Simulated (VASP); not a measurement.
# Mg3Se4 (P-43m) in VASP: single point with PBE

Aim: the single point of Mg3Se4 with PBE.

Program: VASP 6.6.1. These are calculated values, not measurements. Logs are shortened: lines on timing, memory, paths and dates and some standing lists are left out, and cuts for length are marked.

### 1 The cell of the first run

The structure is cubic, space group P-43m (No. 215). The conventional cell has a = 5.829 Å, b = 5.829 Å, c = 5.829 Å, α = 90.00°, β = 90.00°, γ = 90.00°. Mg (site symmetry -42m) has 4 Se at 2.58 Å within 3.4 Å. Within 3.4 Å of Se (site symmetry 3m) lie 3 Mg at 2.58 Å.

The cell was generated, and may not be a known phase.

### 2 Single point, PBE

File INCAR:

```
SYSTEM = Mg3Se4
PREC = Accurate
ENCUT = 600
EDIFF = 1E-6
ISMEAR = 0
SIGMA = 0.2
LREAL = .FALSE.
LASPH = .TRUE.
NELM = 120
ALGO = Normal
ISIF = 2
LWAVE = .FALSE.
LCHARG = .TRUE.
GGA = PE
LELF = .TRUE.
LVHAR = .TRUE.
NBANDS = 24
GGA_COMPAT = .FALSE.
```

File KPOINTS:

```
regular mesh
0
G
  3 3 3
  0 0 0
```

File POSCAR:

```
Mg3Se4
1.0
    5.8292211356      0.0000000000      0.0000000000
    0.0000000000      5.8292211356      0.0000000000
    0.0000000000      0.0000000000      5.8292211356
Mg Se
3 4
Direct
    0.0000000000      0.0000000000      0.5000000000
    0.5000000000      0.0000000000      0.0000000000
    0.0000000000      0.5000000000      0.0000000000
    0.7358072544      0.2641927456      0.2641927456
    0.2641927456      0.7358072544      0.2641927456
    0.2641927456      0.2641927456      0.7358072544
    0.7358072544      0.7358072544      0.7358072544
```

Potentials or basis: VASP PAW PBE potentials, release 64 (Mg, Se).

Run with:

```sh
> cat potpaw_PBE.64/Mg/POTCAR potpaw_PBE.64/Se/POTCAR > POTCAR
> mpirun -np 1 vasp_std > vasp.out
```

OUTCAR:

```text
SYSTEM = Mg3Se4
   PREC = Accurate
   ENCUT = 600
   EDIFF = 1E-6
   ISMEAR = 0
   LREAL = .FALSE.
   LASPH = .TRUE.
   NELM = 120
   ISIF = 2
   GGA = PE

 ion  position               nearest neighbor table
   1  0.000  0.000  0.500-   4 2.58   5 2.58   6 2.58   7 2.58
   2  0.500  0.000  0.000-   4 2.58   5 2.58   6 2.58   7 2.58
   3  0.000  0.500  0.000-   4 2.58   5 2.58   6 2.58   7 2.58
   4  0.736  0.264  0.264-   1 2.58   2 2.58   3 2.58
   5  0.264  0.736  0.264-   1 2.58   2 2.58   3 2.58
   6  0.264  0.264  0.736-   1 2.58   2 2.58   3 2.58
   7  0.736  0.736  0.736-   1 2.58   2 2.58   3 2.58

  LATTYP: Found a simple cubic cell.
 ALAT       =     5.8292211356

  Lattice vectors:

 A1 = (   5.8292211356,   0.0000000000,   0.0000000000)
 A2 = (   0.0000000000,   5.8292211356,   0.0000000000)
 A3 = (   0.0000000000,   0.0000000000,   5.8292211356)

Analysis of symmetry for initial positions (statically):
=====================================================================
 Subroutine PRICEL returns:
 Original cell was already a primitive cell.

 Routine SETGRP: Setting up the symmetry group for a
 simple cubic supercell.

 Subroutine GETGRP returns: Found 24 space group operations
 (whereof 24 operations were pure point group operations)
 out of a pool of 48 trial point group operations.

The static configuration has the point symmetry T_d .

Analysis of symmetry for dynamics (positions and initial velocities):
=====================================================================
 Subroutine PRICEL returns:
 Original cell was already a primitive cell.

 Routine SETGRP: Setting up the symmetry group for a
 simple cubic supercell.

 Subroutine GETGRP returns: Found 24 space group operations
 (whereof 24 operations were pure point group operations)
 out of a pool of 48 trial point group operations.

The dynamic configuration has the point symmetry T_d .

 Subroutine INISYM returns: Found 24 space group operations
 (whereof 24 operations are pure point group operations),
 and found     1 'primitive' translations

----------------------------------------------------------------------------------------

                                     Primitive cell

  volume of cell :     198.0759

  direct lattice vectors                    reciprocal lattice vectors
     5.829221136  0.000000000  0.000000000     0.171549505  0.000000000  0.000000000
     0.000000000  5.829221136  0.000000000     0.000000000  0.171549505  0.000000000
     0.000000000  0.000000000  5.829221136     0.000000000  0.000000000  0.171549505

  length of vectors
     5.829221136  5.829221136  5.829221136     0.171549505  0.171549505  0.171549505

  position of ions in fractional coordinates (direct lattice)
     0.000000000  0.000000000  0.500000000
     0.500000000  0.000000000  0.000000000
     0.000000000  0.500000000  0.000000000
     0.735807254  0.264192746  0.264192746
     0.264192746  0.735807254  0.264192746
     0.264192746  0.264192746  0.735807254
     0.735807254  0.735807254  0.735807254

  ion indices of the primitive-cell ions
   primitive index   ion index
                 1           1
                 2           2
                 3           3
                 4           4
                 5           5
                 6           6
                 7           7

----------------------------------------------------------------------------------------

 KPOINTS: regular mesh

Automatic generation of k-mesh.
 Grid dimensions read from file:
 generate k-points for:    3    3    3

 Generating k-lattice:

  Cartesian coordinates                     Fractional coordinates (reciprocal lattice)
     0.057183168  0.000000000  0.000000000     0.333333333  0.000000000  0.000000000
     0.000000000  0.057183168  0.000000000     0.000000000  0.333333333  0.000000000
     0.000000000  0.000000000  0.057183168     0.000000000  0.000000000  0.333333333

  Length of vectors
     0.057183168  0.057183168  0.057183168

  Shift w.r.t. Gamma in fractional coordinates (k-lattice)
     0.000000000  0.000000000  0.000000000

 Subroutine IBZKPT returns following result:
 ===========================================

 Found      4 irreducible k-points:

 Following reciprocal coordinates:
            Coordinates               Weight
  0.000000  0.000000  0.000000      1.000000
  0.333333  0.000000  0.000000      6.000000
  0.333333  0.333333  0.000000     12.000000
  0.333333  0.333333  0.333333      8.000000
   k-points           NKPTS =      4   k-points in BZ     NKDIM =      4   number of bands    NBANDS=     24
   number of dos      NEDOS =    301   number of ions     NIONS =      7
   total plane-waves  NPLWV = 110592
   dimension x,y,z NGX =    48 NGY =   48 NGZ =   48
   dimension x,y,z NGXF=    96 NGYF=   96 NGZF=   96
   ions per type =               3   4
   NGX,Y,Z   is equivalent  to a cutoff of  13.69, 13.69, 13.69 a.u.
   NGXF,Y,Z  is equivalent  to a cutoff of  27.38, 27.38, 27.38 a.u.
 SYSTEM =  Mg3Se4
   PREC   = accura    normal or accurate (medium, high low for compatibility)
   ISTART =      0    job   : 0-new  1-cont  2-samecut
   ICHARG =      2    charge: 1-file 2-atom 10-const
   ISPIN  =      1    spin polarized calculation?
   LNONCOLLINEAR =      F non collinear calculations
   LSORBIT =      F    spin-orbit coupling
   LASPH  =      T    aspherical Exc in radial PAW
   ENCUT  =  600.0 eV  44.10 Ry    6.64 a.u.  11.64 11.64 11.64*2*pi/ulx,y,z
   NELM   =    120;   NELMIN=  2; NELMDL= -5     # of ELM steps
   EDIFF  = 0.1E-05   stopping-criterion for ELM
   LREAL  =      F    real-space projection
   EDIFFG = 0.1E-04   stopping-criterion for IOM
   NSW    =      0    number of steps for IOM
   IBRION =     -1    ionic relax: 0-MD 1-quasi-New 2-CG
   NFREE  =      0    steps in history (QN), initial steepest desc. (CG)
   ISIF   =      2    stress and relaxation
   ISYM   =      2    0-nonsym 1-usesym 2-fastsym
   POTIM  = 0.5000    time-step for ionic-motion
   TEBEG  =    0.0;   TEEND  =   0.0 temperature during run
   PSTRESS=    0.0 pullay stress
   NELECT =      30.0000    total number of electrons
   NUPDOWN=      -1.0000    fix difference up-down
   EMIN   =  10.00;   EMAX   =-10.00  energy-range for DOS
   EFERMI =   0.00;   METHOD = LEGACY
   ISMEAR =     0;   SIGMA  =   0.20  broadening in eV -4-tet -1-fermi 0-gaus
   EFERMI_NEDOS =   21; number of points for ismear=-14 and -15
   IALGO  =     38    algorithm
   IMIX   =      4    mixing-type and parameters
     AMIX     =   0.40;   BMIX     =  1.00
     AMIX_MAG =   1.60;   BMIX_MAG =  1.00
  volume/ion in A,a.u.               =      28.30       190.95
  Fermi-wavevector in a.u.,A,eV,Ry     =   0.872646  1.649062 10.360984  0.761511
  Thomas-Fermi vector in A             =   1.991925
   LORBIT       =      0    0 simple, 1 ext, 2 COOP (PROOUT), +10 PAW based schemes
   GGA     = PE    functional components
   LHFCALC =     F    Hartree Fock is set to
   AEXX    =    0.0000 exact exchange contribution
   IVDW    =     0    specifies the selected vdW correction
   LEPSILON=     F    determine dielectric tensor
   LRPA    =     F    only Hartree local field effects (RPA)
 non-spin polarized calculation
 Gauss-broadening in eV      SIGMA  =   0.20
  energy-cutoff  :      600.00
  volume of cell :      198.08
 maximum number of plane-waves:      6619
 NGX is ok and might be reduce to    48

 number of electron      29.9999995 magnetization

 Free energy of the ion-electron system (eV)
  ---------------------------------------------------
  ext. energy  EPLUGINS =         0.00000000
  ---------------------------------------------------
  free energy    TOTEN  =       -23.64108005 eV

  energy without entropy =      -23.48291636  energy(sigma->0) =      -23.56199820

 E-fermi :   0.3739     XC(G=0):  -8.0791

 val. band max:        0.3047182858   @ k =   0.3333   0.0000   0.0000
 cond. band min:       0.4241911511   @ k =   0.3333   0.3333   0.3333
 fundamental gap:      0.1194728653
 Fermi energy:         0.3738609245

 k-point     1 :       0.0000    0.0000    0.0000
  band No.  band energies     occupation
      1     -11.4025      2.00000
      2     -10.6309      2.00000
      3     -10.6309      2.00000
      4     -10.6309      2.00000
      5      -2.6698      2.00000
      6      -2.6698      2.00000
[... 16 lines left out ...]
     23       6.3146      0.00000
     24       8.0998      0.00000

 k-point     2 :       0.3333    0.0000    0.0000
  band No.  band energies     occupation
      1     -11.2282      2.00000
      2     -10.8434      2.00000
      3     -10.6261      2.00000
      4     -10.6261      2.00000
      5      -2.3559      2.00000
      6      -2.2273      2.00000
[... 16 lines left out ...]
     23       7.0369      0.00000
     24       7.4969      0.00000

 k-point     3 :       0.3333    0.3333    0.0000
  band No.  band energies     occupation
      1     -11.0866      2.00000
      2     -10.7959      2.00000
      3     -10.7738      2.00000
      4     -10.6750      2.00000
      5      -2.2660      2.00000
      6      -2.1970      2.00000
[... 16 lines left out ...]
     23       7.3187      0.00000
     24       7.4641      0.00000

 k-point     4 :       0.3333    0.3333    0.3333
  band No.  band energies     occupation
      1     -10.9841      2.00000
      2     -10.7869      2.00000
      3     -10.7869      2.00000
      4     -10.7537      2.00000
      5      -2.6383      2.00000
      6      -2.6383      2.00000
[... 16 lines left out ...]
     23       7.1637      0.00000
     24       7.9704      0.00000

------------------------ aborting loop because EDIFF is reached ----------------------------------------

  FORCE on cell =-STRESS in cart. coord.  units (eV):
  Direction    XX          YY          ZZ          XY          YZ          ZX
  --------------------------------------------------------------------------------------
  -------------------------------------------------------------------------------------
  Total        0.1298403      0.1298403      0.1298403     -0.0000000      0.0000000      0.0000000
  in kB        1.0502398      1.0502398      1.0502398     -0.0000000      0.0000000      0.0000000
  external PRESSURE =       1.0502398 kB  Pullay stress =       0.0000000 kB

 VOLUME and BASIS-vectors are now :
 -----------------------------------------------------------------------------
  energy-cutoff  :      600.00
  volume of cell :      198.08
      direct lattice vectors                 reciprocal lattice vectors
     5.829221136  0.000000000  0.000000000     0.171549505  0.000000000  0.000000000
     0.000000000  5.829221136  0.000000000     0.000000000  0.171549505  0.000000000
     0.000000000  0.000000000  5.829221136     0.000000000  0.000000000  0.171549505

 POSITION                                       TOTAL-FORCE (eV/Angst)
 -----------------------------------------------------------------------------------
      0.00000      0.00000      2.91461        -0.000000     -0.000000      0.000000
      2.91461      0.00000      0.00000         0.000000     -0.000000      0.000000
      0.00000      2.91461      0.00000        -0.000000     -0.000000      0.000000
      4.28918      1.54004      1.54004         0.015463     -0.015463     -0.015463
      1.54004      4.28918      1.54004        -0.015463      0.015463     -0.015463
      1.54004      1.54004      4.28918        -0.015463     -0.015463      0.015463
      4.28918      4.28918      4.28918         0.015463      0.015463      0.015463
 -----------------------------------------------------------------------------------
    total drift:                               -0.000000     -0.000000     -0.000000

  FREE ENERGIE OF THE ION-ELECTRON SYSTEM (eV)
  ---------------------------------------------------
  free  energy   TOTEN  =       -23.6410800454 eV

  energy  without entropy=      -23.4829163557  energy(sigma->0) =      -23.56199820
```

Run time: 45 s. Hardware: 1 thread of Intel Xeon 8481C, shared host; peak memory 0.32 GiB.

What came out:

- Free energy: -23.6411 eV
- Pressure: 0.1 GPa
- Largest force: 0.027 eV/Å
- Band gap on the k mesh: zero (bands 15 and 16 overlap by 0.29 eV)

Forces on the atoms (eV/Å):
```
Mg   0.000  0.000  0.000
Mg   0.000  0.000  0.000
Mg   0.000  0.000  0.000
Se   0.015 -0.015 -0.015
Se  -0.015  0.015 -0.015
Se  -0.015 -0.015  0.015
Se   0.015  0.015  0.015
```

Caveat: semilocal functionals underestimate gaps, and a narrow one can read as zero.

The gap in the log of VASP goes by the Fermi energy; the results here count the filled bands.